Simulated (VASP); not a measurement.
# SrBrCl in VASP: single point with PBE+D3(BJ)

Aim: the single point of SrBrCl with PBE+D3(BJ).

Program: VASP 6.6.1. These are calculated values, not measurements. Logs are shortened: lines on timing, memory, paths and dates and some standing lists are left out, and cuts for length are marked.

### Step 1. The cell of the first run

The cell holds a slab with vacuum, 3 atoms: a = 4.125 Å, b = 4.125 Å, c = 32.000 Å, α = 90.00°, β = 90.00°, γ = 120.00°.

### Step 2. Single point, PBE+D3(BJ)

INCAR

```
SYSTEM = SrBrCl
  PREC = Accurate
  ENCUT = 400
  EDIFF = 1E-6
  ISMEAR = 0
  SIGMA = 0.1
  LREAL = .False.
  LASPH = .True.
  NELM = 120
  ALGO = Normal
  ISIF = 2
  LWAVE = .False.
  LCHARG = .False.
  LDIPOL = .True.
  IDIPOL = 3
  DIPOL = 0.5 0.5 0.500
  GGA = PE
  IVDW = 12
  NBANDS = 19
  GGA_COMPAT = .False.
  NELMDL = -8
```

KPOINTS

```
Automatic mesh
0
Gamma
  6 6 1
  0 0 0
```

POSCAR

```
SrBrCl
1.0
    4.1248392000      0.0000000000      0.0000000000
   -2.0624196000      3.5722155337      0.0000000000
    0.0000000000      0.0000000000     32.0000000000
Sr Cl Br
1 1 1
Direct
    0.0000000000      0.0000000000      0.5000000000
    0.3333333333      0.6666666667      0.5546644999
    0.6666666667      0.3333333333      0.4453355001
```

Potentials or basis: VASP PAW PBE potentials, release 64 (Sr_sv, Cl, Br).

The run is started by

```sh
$ cat potpaw_PBE.64/Sr_sv/POTCAR potpaw_PBE.64/Cl/POTCAR potpaw_PBE.64/Br/POTCAR > POTCAR
$ mpirun -np 1 vasp_std > vasp.out
```

OUTCAR:

```text
SYSTEM = SrBrCl
   PREC = Accurate
   ENCUT = 400
   EDIFF = 1E-6
   ISMEAR = 0
   LREAL = .False.
   LASPH = .True.
   NELM = 120
   ISIF = 2
   GGA = PE
   IVDW = 12
   NELMDL = -8
 IVDW          = 12

 ion  position               nearest neighbor table
   1  0.000  0.000  0.500-   2 2.95   3 2.95   2 2.95   3 2.95   3 2.95   2 2.95
   2  0.333  0.667  0.555-   1 2.95   1 2.95   1 2.95
   3  0.667  0.333  0.445-   1 2.95   1 2.95   1 2.95

  LATTYP: Found a hexagonal cell.
 ALAT       =     4.1248392000
 C/A-ratio  =     7.7578781738

  Lattice vectors:

 A1 = (   4.1248392000,   0.0000000000,   0.0000000000)
 A2 = (  -2.0624196000,   3.5722155337,   0.0000000000)
 A3 = (   0.0000000000,   0.0000000000,  32.0000000000)

Analysis of symmetry for initial positions (statically):
=====================================================================
 Subroutine PRICEL returns:
 Original cell was already a primitive cell.

 Routine SETGRP: Setting up the symmetry group for a
 hexagonal supercell.

 Subroutine GETGRP returns: Found  6 space group operations
 (whereof  6 operations were pure point group operations)
 out of a pool of 24 trial point group operations.

The static configuration has the point symmetry C_3v.

Analysis of symmetry for dynamics (positions and initial velocities):
=====================================================================
 Subroutine PRICEL returns:
 Original cell was already a primitive cell.

 Routine SETGRP: Setting up the symmetry group for a
 hexagonal supercell.

 Subroutine GETGRP returns: Found  6 space group operations
 (whereof  6 operations were pure point group operations)
 out of a pool of 24 trial point group operations.

The dynamic configuration has the point symmetry C_3v.

 Subroutine INISYM returns: Found  6 space group operations
 (whereof  6 operations are pure point group operations),
 and found     1 'primitive' translations

----------------------------------------------------------------------------------------

                                     Primitive cell

  volume of cell :     471.5141

  direct lattice vectors                    reciprocal lattice vectors
     4.124839200  0.000000000  0.000000000     0.242433693  0.139969158  0.000000000
    -2.062419600  3.572215534  0.000000000     0.000000000  0.279938316  0.000000000
     0.000000000  0.000000000 32.000000000     0.000000000  0.000000000  0.031250000

  length of vectors
     4.124839200  4.124839200 32.000000000     0.279938316  0.279938316  0.031250000

  position of ions in fractional coordinates (direct lattice)
     0.000000000  0.000000000  0.500000000
     0.333333333  0.666666667  0.554664500
     0.666666667  0.333333333  0.445335500

  ion indices of the primitive-cell ions
   primitive index   ion index
                 1           1
                 2           2
                 3           3

----------------------------------------------------------------------------------------

 KPOINTS: Automatic mesh

Automatic generation of k-mesh.
 Grid dimensions read from file:
 generate k-points for:    6    6    1

 Generating k-lattice:

  Cartesian coordinates                     Fractional coordinates (reciprocal lattice)
     0.040405615  0.023328193  0.000000000     0.166666667  0.000000000  0.000000000
     0.000000000  0.046656386  0.000000000     0.000000000  0.166666667  0.000000000
     0.000000000  0.000000000  0.031250000     0.000000000  0.000000000  1.000000000

  Length of vectors
     0.046656386  0.046656386  0.031250000

  Shift w.r.t. Gamma in fractional coordinates (k-lattice)
     0.000000000  0.000000000  0.000000000

 Subroutine IBZKPT returns following result:
 ===========================================

 Found      7 irreducible k-points:

 Following reciprocal coordinates:
            Coordinates               Weight
  0.000000  0.000000  0.000000      1.000000
  0.166667 -0.000000  0.000000      6.000000
  0.333333 -0.000000  0.000000      6.000000
  0.500000  0.000000  0.000000      3.000000
  0.166667  0.166667  0.000000      6.000000
  0.333333  0.166667  0.000000     12.000000
  0.333333  0.333333  0.000000      2.000000
   k-points           NKPTS =      7   k-points in BZ     NKDIM =      7   number of bands    NBANDS=     19
   number of dos      NEDOS =    301   number of ions     NIONS =      3
   total plane-waves  NPLWV = 164640
   dimension x,y,z NGX =    28 NGY =   28 NGZ =  210
   dimension x,y,z NGXF=    56 NGYF=   56 NGZF=  420
   ions per type =               1   1   1
   NGX,Y,Z   is equivalent  to a cutoff of  11.29, 11.29, 10.91 a.u.
   NGXF,Y,Z  is equivalent  to a cutoff of  22.57, 22.57, 21.82 a.u.
 SYSTEM =  SrBrCl
   PREC   = accura    normal or accurate (medium, high low for compatibility)
   ISTART =      0    job   : 0-new  1-cont  2-samecut
   ICHARG =      2    charge: 1-file 2-atom 10-const
   ISPIN  =      1    spin polarized calculation?
   LNONCOLLINEAR =      F non collinear calculations
   LSORBIT =      F    spin-orbit coupling
   LASPH  =      T    aspherical Exc in radial PAW
   ENCUT  =  400.0 eV  29.40 Ry    5.42 a.u.   6.73  6.73 52.18*2*pi/ulx,y,z
   NELM   =    120;   NELMIN=  2; NELMDL= -8     # of ELM steps
   EDIFF  = 0.1E-05   stopping-criterion for ELM
   LREAL  =      F    real-space projection
[... 7 lines left out ...]
   TEBEG  =    0.0;   TEEND  =   0.0 temperature during run
   PSTRESS=    0.0 pullay stress
   NELECT =      24.0000    total number of electrons
   NUPDOWN=      -1.0000    fix difference up-down
   EMIN   =  10.00;   EMAX   =-10.00  energy-range for DOS
   EFERMI =   0.00;   METHOD = LEGACY
   ISMEAR =     0;   SIGMA  =   0.10  broadening in eV -4-tet -1-fermi 0-gaus
   EFERMI_NEDOS =   21; number of points for ismear=-14 and -15
   IALGO  =     38    algorithm
   IMIX   =      4    mixing-type and parameters
     AMIX     =   0.40;   BMIX     =  1.00
     AMIX_MAG =   1.60;   BMIX_MAG =  1.00
  volume/ion in A,a.u.               =     157.17      1060.64
  Fermi-wavevector in a.u.,A,eV,Ry     =   0.606709  1.146514  5.008246  0.368096
  Thomas-Fermi vector in A             =   1.660902
   LORBIT       =      0    0 simple, 1 ext, 2 COOP (PROOUT), +10 PAW based schemes
   GGA     = PE    functional components
   LHFCALC =     F    Hartree Fock is set to
   AEXX    =    0.0000 exact exchange contribution
   IVDW    =    12    specifies the selected vdW correction
   LEPSILON=     F    determine dielectric tensor
   LRPA    =     F    only Hartree local field effects (RPA)
 non-spin polarized calculation
 Gauss-broadening in eV      SIGMA  =   0.10
  energy-cutoff  :      400.00
  volume of cell :      471.51
 maximum number of plane-waves:      8583
 NGX is ok and might be reduce to    28
   NGX = 13   NGY = 13   NGZ =105

 number of electron      23.9999994 magnetization

 dipolmoment           0.000000      0.000000      0.061250 electrons x Angstroem

 Free energy of the ion-electron system (eV)
  ---------------------------------------------------
  ext. energy  EPLUGINS =         0.00000000
  ---------------------------------------------------
  free energy    TOTEN  =       -11.65317844 eV

  energy without entropy =      -11.65317844  energy(sigma->0) =      -11.65317844

 E-fermi :  -5.9907     XC(G=0):  -1.9220

 val. band max:       -6.5006808399   @ k =   0.0000   0.0000   0.0000
 cond. band min:      -1.5353124035   @ k =   0.5000   0.0000   0.0000
 fundamental gap:      4.9653684364
 Fermi energy:        -5.9906830172

 k-point     1 :       0.0000    0.0000    0.0000
  band No.  band energies     occupation
      1     -39.1552      2.00000
      2     -21.4740      2.00000
      3     -21.1284      2.00000
      4     -21.1284      2.00000
      5     -19.1485      2.00000
      6     -18.5627      2.00000
[... 11 lines left out ...]
     18       1.0502      0.00000
     19       1.3639      0.00000

 k-point     2 :       0.1667   -0.0000    0.0000
  band No.  band energies     occupation
      1     -39.1504      2.00000
      2     -21.4196      2.00000
      3     -21.2592      2.00000
      4     -21.1449      2.00000
      5     -19.0176      2.00000
      6     -18.6144      2.00000
[... 11 lines left out ...]
     18       1.3848      0.00000
     19       1.6765      0.00000

 k-point     3 :       0.3333   -0.0000    0.0000
  band No.  band energies     occupation
      1     -39.1409      2.00000
      2     -21.5239      2.00000
      3     -21.2523      2.00000
      4     -21.1774      2.00000
      5     -18.9259      2.00000
      6     -18.6007      2.00000
[... 11 lines left out ...]
     18       2.0780      0.00000
     19       2.2923      0.00000

 k-point     4 :       0.5000    0.0000    0.0000
  band No.  band energies     occupation
      1     -39.1361      2.00000
      2     -21.6245      2.00000
      3     -21.1936      2.00000
      4     -21.1781      2.00000
      5     -18.9777      2.00000
      6     -18.5168      2.00000
[... 11 lines left out ...]
     18       2.2735      0.00000
     19       2.5464      0.00000

 k-point     5 :       0.1667    0.1667    0.0000
  band No.  band energies     occupation
      1     -39.1433      2.00000
      2     -21.4390      2.00000
      3     -21.3117      2.00000
      4     -21.1818      2.00000
      5     -18.8902      2.00000
      6     -18.6521      2.00000
[... 11 lines left out ...]
     18       2.0057      0.00000
     19       2.0350      0.00000

 k-point     6 :       0.3333    0.1667    0.0000
  band No.  band energies     occupation
      1     -39.1361      2.00000
      2     -21.5577      2.00000
      3     -21.2793      2.00000
      4     -21.1796      2.00000
      5     -18.8957      2.00000
      6     -18.5801      2.00000
[... 11 lines left out ...]
     18       2.5183      0.00000
     19       2.8511      0.00000

 k-point     7 :       0.3333    0.3333    0.0000
  band No.  band energies     occupation
      1     -39.1338      2.00000
      2     -21.4816      2.00000
      3     -21.4167      2.00000
      4     -21.1584      2.00000
      5     -18.8305      2.00000
      6     -18.6123      2.00000
[... 11 lines left out ...]
     18       3.0586      0.00000
     19       3.6251      0.00000

------------------------ aborting loop because EDIFF is reached ----------------------------------------

 vacuum level on the upper side and lower side of the slab       (xc-potential included)         0.363        -0.375

 Edisp (eV)   -0.47106

 E8    (eV) :    -0.2216

  FORCE on cell =-STRESS in cart. coord.  units (eV):
  Direction    XX          YY          ZZ          XY          YZ          ZX
  --------------------------------------------------------------------------------------
  -------------------------------------------------------------------------------------
  Total       1.71514     1.71514    -0.83575     0.00000     0.00000     0.00000
  in kB       5.82793     5.82793    -2.83984     0.00000     0.00000     0.00000
  external pressure =        2.94 kB  Pullay stress =        0.00 kB

 VOLUME and BASIS-vectors are now :
 -----------------------------------------------------------------------------
  energy-cutoff  :      400.00
  volume of cell :      471.51
      direct lattice vectors                 reciprocal lattice vectors
     4.124839200  0.000000000  0.000000000     0.242433693  0.139969158  0.000000000
    -2.062419600  3.572215534  0.000000000     0.000000000  0.279938316  0.000000000
     0.000000000  0.000000000 32.000000000     0.000000000  0.000000000  0.031250000

 POSITION                                       TOTAL-FORCE (eV/Angst)
 -----------------------------------------------------------------------------------
      0.00000      0.00000     16.00000         0.000000      0.000000      1.051723
     -0.00000      2.38148     17.74926        -0.000000      0.000000     -0.753691
      2.06242      1.19074     14.25074         0.000000     -0.000000     -0.298033
 -----------------------------------------------------------------------------------
    total drift:                               -0.000000      0.000000     -0.000048

  FREE ENERGIE OF THE ION-ELECTRON SYSTEM (eV)
  ---------------------------------------------------
  free  energy   TOTEN  =       -12.1242372213 eV

  energy  without entropy=      -12.1242372213  energy(sigma->0) =      -12.12423722

 vacuum level on the upper side and lower side of the slab         1.828         1.076
```

Wall time 1.7 min (1 thread of Intel Xeon (Emerald Rapids), shared host); peak memory 0.4 GiB.

What came out:

| Quantity | Value |
| --- | --- |
| Free energy | -12.1242 eV |
| Largest force | 1.052 eV/Å |
| Band gap on the k mesh | 4.97 eV (least direct gap 5.27 eV) |
| Dispersion energy per atom | -0.157 eV |

Forces on the atoms (eV/Å):
```
Sr   0.000  0.000  1.052
Cl   0.000  0.000 -0.754
Br   0.000  0.000 -0.298
```
